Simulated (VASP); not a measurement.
# Sb2Te2Pt (an interface model) in VASP: single point with PBE+D3(BJ)

Aim: the single point of Sb2Te2Pt (an interface model) with PBE+D3(BJ).

Everything below comes from runs of VASP 6.6.1. Logs are shortened: lines on timing, memory, paths and dates and some standing lists are left out, and cuts for length are marked.

## 1. The cell of the first run

The cell holds layers of an interface, 5 atoms: a = 4.021 Å, b = 4.021 Å, c = 22.630 Å, α = 90.00°, β = 90.00°, γ = 120.00°.

## 2. Single point, PBE+D3(BJ)

File INCAR:

```
PREC = Accurate ; ENCUT = 400
EDIFF = 1E-6 ; ISMEAR = 0
SIGMA = 0.04 ; LREAL = False
LASPH = True ; NELM = 120
ALGO = Normal ; ISIF = 2
LWAVE = False ; LCHARG = False
LDIPOL = True ; IDIPOL = 3
DIPOL = 0.5 0.5 0.489 ; GGA = PE
IVDW = 12 ; NBANDS = 24
GGA_COMPAT = False ; NELMDL = -8
```

File KPOINTS:

```
Automatic mesh
0
Gamma
  12 12 1
```

File POSCAR:

```
Sb2Te2Pt
1.0
    4.0211473481      0.0000000000      0.0000000000
   -2.0105736740      3.4824157558      0.0000000000
    0.0000000000      0.0000000000     22.6300000000
Te Pt Sb
2 1 2
Direct
    0.3333333333      0.6666666667      0.3403789895
    0.6666666667      0.3333333333      0.4624535968
    0.0000000000      0.0000000000      0.4019501726
    0.3333333333      0.6666666667      0.5819885742
    0.6666666667      0.3333333333      0.6560037442
```

Potentials or basis: VASP PAW PBE potentials, release 64 (Te, Pt, Sb).

The run is started by

```bash
$ cat potpaw_PBE.64/Te/POTCAR potpaw_PBE.64/Pt/POTCAR potpaw_PBE.64/Sb/POTCAR > POTCAR
$ mpirun -np 1 vasp_std > vasp.out
```

OUTCAR:

```text
PREC = Accurate
   ENCUT = 400
   EDIFF = 1E-6
   ISMEAR = 0
   LREAL = False
   LASPH = True
   NELM = 120
   ISIF = 2
   GGA = PE
   IVDW = 12
   NELMDL = -8
 IVDW          = 12

 ion  position               nearest neighbor table
   1  0.333  0.667  0.340-   3 2.71   3 2.71   3 2.71   2 3.61   2 3.61   2 3.61
   2  0.667  0.333  0.462-   3 2.70   3 2.70   3 2.70   4 3.56   4 3.56   4 3.56   1 3.61   1 3.61
                             1 3.61
   3  0.000  0.000  0.402-   2 2.70   2 2.70   2 2.70   1 2.71   1 2.71   1 2.71
   4  0.333  0.667  0.582-   5 2.86   5 2.86   5 2.86   2 3.56   2 3.56   2 3.56
   5  0.667  0.333  0.656-   4 2.86   4 2.86   4 2.86

  LATTYP: Found a hexagonal cell.
 ALAT       =     4.0211473481
 C/A-ratio  =     5.6277470187

  Lattice vectors:

 A1 = (   4.0211473481,   0.0000000000,   0.0000000000)
 A2 = (  -2.0105736740,   3.4824157558,   0.0000000000)
 A3 = (   0.0000000000,   0.0000000000,  22.6300000000)

Analysis of symmetry for initial positions (statically):
=====================================================================
 Subroutine PRICEL returns:
 Original cell was already a primitive cell.

 Routine SETGRP: Setting up the symmetry group for a
 hexagonal supercell.

 Subroutine GETGRP returns: Found  6 space group operations
 (whereof  6 operations were pure point group operations)
 out of a pool of 24 trial point group operations.

The static configuration has the point symmetry C_3v.

Analysis of symmetry for dynamics (positions and initial velocities):
=====================================================================
 Subroutine PRICEL returns:
 Original cell was already a primitive cell.

 Routine SETGRP: Setting up the symmetry group for a
 hexagonal supercell.

 Subroutine GETGRP returns: Found  6 space group operations
 (whereof  6 operations were pure point group operations)
 out of a pool of 24 trial point group operations.

The dynamic configuration has the point symmetry C_3v.

 Subroutine INISYM returns: Found  6 space group operations
 (whereof  6 operations are pure point group operations),
 and found     1 'primitive' translations

----------------------------------------------------------------------------------------

                                     Primitive cell

  volume of cell :     316.8948

  direct lattice vectors                    reciprocal lattice vectors
     4.021147348  0.000000000  0.000000000     0.248685242  0.143578491  0.000000000
    -2.010573674  3.482415756  0.000000000     0.000000000  0.287156982  0.000000000
     0.000000000  0.000000000 22.630000000     0.000000000  0.000000000  0.044189129

  length of vectors
     4.021147348  4.021147348 22.630000000     0.287156982  0.287156982  0.044189129

  position of ions in fractional coordinates (direct lattice)
     0.333333333  0.666666667  0.340378990
     0.666666667  0.333333333  0.462453597
     0.000000000  0.000000000  0.401950173
     0.333333333  0.666666667  0.581988574
     0.666666667  0.333333333  0.656003744

  ion indices of the primitive-cell ions
   primitive index   ion index
                 1           1
                 2           2
                 3           3
                 4           4
                 5           5

----------------------------------------------------------------------------------------

 KPOINTS: Automatic mesh

Automatic generation of k-mesh.
 Grid dimensions read from file:
 generate k-points for:   12   12    1

 Generating k-lattice:

  Cartesian coordinates                     Fractional coordinates (reciprocal lattice)
     0.020723770  0.011964874  0.000000000     0.083333333  0.000000000  0.000000000
     0.000000000  0.023929749  0.000000000     0.000000000  0.083333333  0.000000000
     0.000000000  0.000000000  0.044189129     0.000000000  0.000000000  1.000000000

  Length of vectors
     0.023929749  0.023929749  0.044189129

  Shift w.r.t. Gamma in fractional coordinates (k-lattice)
     0.000000000  0.000000000  0.000000000

 Subroutine IBZKPT returns following result:
 ===========================================

 Found     19 irreducible k-points:

 Following reciprocal coordinates:
            Coordinates               Weight
  0.000000  0.000000  0.000000      1.000000
  0.083333  0.000000  0.000000      6.000000
  0.166667 -0.000000  0.000000      6.000000
  0.250000 -0.000000  0.000000      6.000000
  0.333333  0.000000  0.000000      6.000000
  0.416667 -0.000000  0.000000      6.000000
[... 11 lines left out ...]
  0.333333  0.250000  0.000000     12.000000
  0.333333  0.333333  0.000000      2.000000
   k-points           NKPTS =     19   k-points in BZ     NKDIM =     19   number of bands    NBANDS=     24
   number of dos      NEDOS =    301   number of ions     NIONS =      5
   total plane-waves  NPLWV = 117600
   dimension x,y,z NGX =    28 NGY =   28 NGZ =  150
   dimension x,y,z NGXF=    56 NGYF=   56 NGZF=  300
   ions per type =               2   1   2
   NGX,Y,Z   is equivalent  to a cutoff of  11.58, 11.58, 11.02 a.u.
   NGXF,Y,Z  is equivalent  to a cutoff of  23.15, 23.15, 22.04 a.u.
 SYSTEM =  unknown system
   PREC   = accura    normal or accurate (medium, high low for compatibility)
   ISTART =      0    job   : 0-new  1-cont  2-samecut
   ICHARG =      2    charge: 1-file 2-atom 10-const
   ISPIN  =      1    spin polarized calculation?
   LNONCOLLINEAR =      F non collinear calculations
   LSORBIT =      F    spin-orbit coupling
   LASPH  =      T    aspherical Exc in radial PAW
   ENCUT  =  400.0 eV  29.40 Ry    5.42 a.u.   6.56  6.56 36.90*2*pi/ulx,y,z
   NELM   =    120;   NELMIN=  2; NELMDL= -8     # of ELM steps
   EDIFF  = 0.1E-05   stopping-criterion for ELM
   LREAL  =      F    real-space projection
   EDIFFG = 0.1E-04   stopping-criterion for IOM
   NSW    =      0    number of steps for IOM
   IBRION =     -1    ionic relax: 0-MD 1-quasi-New 2-CG
   NFREE  =      0    steps in history (QN), initial steepest desc. (CG)
   ISIF   =      2    stress and relaxation
   ISYM   =      2    0-nonsym 1-usesym 2-fastsym
   POTIM  = 0.5000    time-step for ionic-motion
   TEBEG  =    0.0;   TEEND  =   0.0 temperature during run
   PSTRESS=    0.0 pullay stress
   NELECT =      32.0000    total number of electrons
   NUPDOWN=      -1.0000    fix difference up-down
   EMIN   =  10.00;   EMAX   =-10.00  energy-range for DOS
   EFERMI =   0.00;   METHOD = LEGACY
   ISMEAR =     0;   SIGMA  =   0.04  broadening in eV -4-tet -1-fermi 0-gaus
   EFERMI_NEDOS =   21; number of points for ismear=-14 and -15
   IALGO  =     38    algorithm
   IMIX   =      4    mixing-type and parameters
     AMIX     =   0.40;   BMIX     =  1.00
     AMIX_MAG =   1.60;   BMIX_MAG =  1.00
  volume/ion in A,a.u.               =      63.38       427.70
  Fermi-wavevector in a.u.,A,eV,Ry     =   0.762348  1.440628  7.907353  0.581174
  Thomas-Fermi vector in A             =   1.861789
   LORBIT       =      0    0 simple, 1 ext, 2 COOP (PROOUT), +10 PAW based schemes
   GGA     = PE    functional components
   LHFCALC =     F    Hartree Fock is set to
   AEXX    =    0.0000 exact exchange contribution
   IVDW    =    12    specifies the selected vdW correction
   LEPSILON=     F    determine dielectric tensor
   LRPA    =     F    only Hartree local field effects (RPA)
 non-spin polarized calculation
 Gauss-broadening in eV      SIGMA  =   0.04
  energy-cutoff  :      400.00
  volume of cell :      316.89
 maximum number of plane-waves:      5833
 NGX is ok and might be reduce to    28
   NGX = 13   NGY = 13   NGZ = 73

 dipolmoment           0.000000      0.000000      0.050572 electrons x Angstroem

 number of electron      32.0000002 magnetization

 dipolmoment           0.000000      0.000000     -0.024184 electrons x Angstroem

 Free energy of the ion-electron system (eV)
  ---------------------------------------------------
  ext. energy  EPLUGINS =         0.00000000
  ---------------------------------------------------
  free energy    TOTEN  =       -21.55684673 eV

  energy without entropy =      -21.55648592  energy(sigma->0) =      -21.55666632

 E-fermi :   1.1697     XC(G=0):  -4.9206

 val. band max:        1.1173882051   @ k =   0.0833   0.0000   0.0000
 cond. band min:       1.2266055986   @ k =   0.2500  -0.0000   0.0000
 fundamental gap:      0.1092173936
 Fermi energy:         1.1696942205

 k-point     1 :       0.0000    0.0000    0.0000
  band No.  band energies     occupation
      1     -12.4434      2.00000
      2     -11.3778      2.00000
      3     -10.3823      2.00000
      4      -6.4691      2.00000
      5      -4.5734      2.00000
      6      -4.5734      2.00000
[... 16 lines left out ...]
     23       4.6025      0.00000
     24       4.9529      0.00000

 k-point     2 :       0.0833    0.0000    0.0000
  band No.  band energies     occupation
      1     -12.3693      2.00000
      2     -11.3021      2.00000
      3     -10.3732      2.00000
      4      -6.4504      2.00000
      5      -4.5875      2.00000
      6      -4.5364      2.00000
[... 16 lines left out ...]
     23       4.7062      0.00000
     24       5.2379      0.00000

 k-point     3 :       0.1667   -0.0000    0.0000
  band No.  band energies     occupation
      1     -12.1538      2.00000
      2     -11.0813      2.00000
      3     -10.3471      2.00000
      4      -6.4209      2.00000
      5      -4.6014      2.00000
      6      -4.4366      2.00000
[... 16 lines left out ...]
     23       5.0285      0.00000
     24       5.0829      0.00000
[... 379 lines left out ...]
 k-point    18 :       0.3333    0.2500    0.0000
  band No.  band energies     occupation
      1     -10.7156      2.00000
      2     -10.4426      2.00000
      3      -8.8684      2.00000
      4      -7.8694      2.00000
      5      -5.2612      2.00000
      6      -4.5085      2.00000
[... 16 lines left out ...]
     23       6.6610      0.00000
     24       6.9464      0.00000

 k-point    19 :       0.3333    0.3333    0.0000
  band No.  band energies     occupation
      1     -10.6550      2.00000
      2     -10.4198      2.00000
      3      -8.4175      2.00000
      4      -8.2904      2.00000
      5      -5.1736      2.00000
      6      -4.6052      2.00000
[... 16 lines left out ...]
     23       7.0922      0.00000
     24       7.3011      0.00000

------------------------ aborting loop because EDIFF is reached ----------------------------------------

 vacuum level on the upper side and lower side of the slab       (xc-potential included)        -0.283        -0.003

 Edisp (eV)   -1.97805

 E8    (eV) :    -0.9444

  FORCE on cell =-STRESS in cart. coord.  units (eV):
  Direction    XX          YY          ZZ          XY          YZ          ZX
  --------------------------------------------------------------------------------------
  -------------------------------------------------------------------------------------
  Total       0.21202     0.21202     0.00276     0.00000     0.00000     0.00000
  in kB       1.07195     1.07195     0.01398     0.00000     0.00000     0.00000
  external pressure =        0.72 kB  Pullay stress =        0.00 kB

 VOLUME and BASIS-vectors are now :
 -----------------------------------------------------------------------------
  energy-cutoff  :      400.00
  volume of cell :      316.89
      direct lattice vectors                 reciprocal lattice vectors
     4.021147348  0.000000000  0.000000000     0.248685242  0.143578491  0.000000000
    -2.010573674  3.482415756  0.000000000     0.000000000  0.287156982  0.000000000
     0.000000000  0.000000000 22.630000000     0.000000000  0.000000000  0.044189129

 POSITION                                       TOTAL-FORCE (eV/Angst)
 -----------------------------------------------------------------------------------
     -0.00000      2.32161      7.70278         0.000000     -0.000000      0.017249
      2.01057      1.16081     10.46532         0.000000     -0.000000     -0.009085
      0.00000      0.00000      9.09613        -0.000000      0.000000      0.002024
     -0.00000      2.32161     13.17040        -0.000000     -0.000000     -0.083362
      2.01057      1.16081     14.84536        -0.000000     -0.000000      0.073174
 -----------------------------------------------------------------------------------
    total drift:                               -0.000000     -0.000000      0.000075

  FREE ENERGIE OF THE ION-ELECTRON SYSTEM (eV)
  ---------------------------------------------------
  free  energy   TOTEN  =       -23.5348990777 eV

  energy  without entropy=      -23.5345382762  energy(sigma->0) =      -23.53471868

 vacuum level on the upper side and lower side of the slab         4.969         5.249
```

Run time: 5.4 min. Hardware: 1 thread of Intel Xeon (Emerald Rapids), shared host; peak memory 0.4 GiB.

Results:

```
Free energy                : -23.5349 eV
Largest force              : 0.083 eV/Å
Band gap on the k mesh     : 0.11 eV (least direct gap 0.74 eV)
Dispersion energy per atom : -0.396 eV
```

Forces on the atoms (eV/Å):
```
Te   0.000  0.000  0.017
Te   0.000  0.000 -0.009
Pt   0.000  0.000  0.002
Sb   0.000  0.000 -0.083
Sb   0.000  0.000  0.073
```

Caveat: spin-orbit coupling is left out, which moves the levels of the heavy elements.
